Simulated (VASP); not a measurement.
# GdHO2: single point with PBEsol

GdHO2:

```xyz
8
Lattice="4.3100 0.0000 0.0050 0.0000 3.6765 0.0000 -1.9342 0.0000 5.7160" Properties=species:S:1:pos:R:3 pbc="T T T"
Gd    1.0659    2.7574    1.0905
Gd    1.3099    0.9191    4.6306
H     3.1385    2.7574    3.2854
H    -0.7626    0.9191    2.4357
O     3.2026    2.7574    0.2736
O    -0.8268    0.9191    5.4475
O     2.1663    2.7574    3.2087
O     0.2096    0.9191    2.5124
```

```
Program                : VASP 6.6.1
Task                   : single point
Functional             : PBEsol
Potentials or basis    : VASP PAW PBE potentials, release 64 (Gd, H, O)
Cutoff                 : 520 eV
k mesh                 : 6 × 6 × 4
Occupations            : gaussian, width 0.02 eV
Spin                   : collinear spin, ferromagnetic start
Starting moments       : [7.48, 7.48, 0.0, 0.0, 0.0, 0.0, 0.0, 0.0] μB
Dipole correction      : no
Further INCAR settings : ALGO = Normal; EDIFF = 1e-07; NBANDS = 45
```

```yaml
Pressure: 0.2 GPa
Largest_force: 0.138 eV/Å
Band_gap_on_the_k_mesh: 3.13 eV (least direct gap 3.16 eV)
Net_moment: 14.00 μB per cell
Site_moments: Gd +6.78; H +0.00; O +0.00, -0.00 (each value once) μB
Valence_electrons_inside_the_program's_atomic_spheres: Gd 15.19; H 0.74; O 5.02, 5.11 (each value once)
```

Forces in eV/Å, atoms in the order of the input:
```
Gd  -0.005  0.000  0.042
Gd   0.005  0.000 -0.042
H    0.138  0.000  0.012
H   -0.138  0.000 -0.012
O    0.003  0.000  0.021
O   -0.003  0.000 -0.021
O   -0.117  0.000 -0.012
O    0.117  0.000  0.012
```

Stress tensor (GPa, compression positive):
```
 0.62  0.00  0.03
 0.00  0.11  0.00
 0.03  0.00 -0.02
```

Levels at points of the mesh, in eV from the valence-band top:
Spin up:
| k point | band 36 | band 37 | band 38 | band 39 | band 40 | band 41 |
| --- | --- | --- | --- | --- | --- | --- |
| (0.00, 0.00, 0.00) | -0.72 | -0.37 | -0.03 | 3.58 | 4.26 | 5.26 |
| (0.50, 0.00, 0.00) | -0.77 | -0.60 | -0.25 | 4.69 | 5.10 | 5.98 |
| (0.00, 0.50, 0.00) | -1.21 | -0.54 | -0.54 | 4.53 | 4.53 | 6.24 |
| (0.50, 0.50, 0.00) | -0.82 | -0.59 | -0.59 | 5.04 | 5.04 | 6.46 |
| (0.00, 0.00, 0.50) | -1.03 | -0.27 | 0.00 | 4.69 | 4.86 | 5.70 |
| (0.50, 0.00, 0.50) | -1.07 | -0.84 | -0.79 | 4.85 | 5.17 | 5.53 |
| (0.00, 0.50, 0.50) | -1.07 | -0.50 | -0.50 | 4.73 | 4.73 | 6.79 |
| (0.50, 0.50, 0.50) | -0.85 | -0.62 | -0.62 | 5.10 | 5.10 | 6.47 |
Spin down:
```
           k point  band 21  band 22  band 23  band 24  band 25  band 26  band 27  band 28
(0.00, 0.00, 0.00)    -1.45    -1.16    -0.96    -0.57     3.13     3.32     3.39     3.43
(0.50, 0.00, 0.00)    -1.88    -1.34    -1.17    -1.05     3.25     3.35     3.41     3.44
(0.00, 0.50, 0.00)    -1.57    -1.57    -0.93    -0.93     3.35     3.35     3.38     3.38
(0.50, 0.50, 0.00)    -1.30    -1.30    -0.97    -0.97     3.34     3.34     3.40     3.40
(0.00, 0.00, 0.50)    -1.98    -1.34    -0.93    -0.43     3.26     3.28     3.36     3.42
(0.50, 0.00, 0.50)    -1.89    -1.58    -1.38    -1.35     3.29     3.30     3.41     3.44
(0.00, 0.50, 0.50)    -1.42    -1.42    -0.90    -0.90     3.30     3.30     3.39     3.39
(0.50, 0.50, 0.50)    -1.43    -1.43    -1.11    -1.11     3.35     3.35     3.36     3.36
```

Wall time 16 min on 1 thread of Intel(R) Xeon(R) Platinum 8559C (Emerald Rapids), on a shared host, peak memory 0.49 GiB.

Caveat: the PAW data sets were made with another functional, which shifts forces and pressure a little; spin-orbit coupling is left out, which moves the levels of the heavy elements; semilocal functionals describe open f shells poorly, which spoils levels, moments and volumes. A k mesh can miss the band edges.
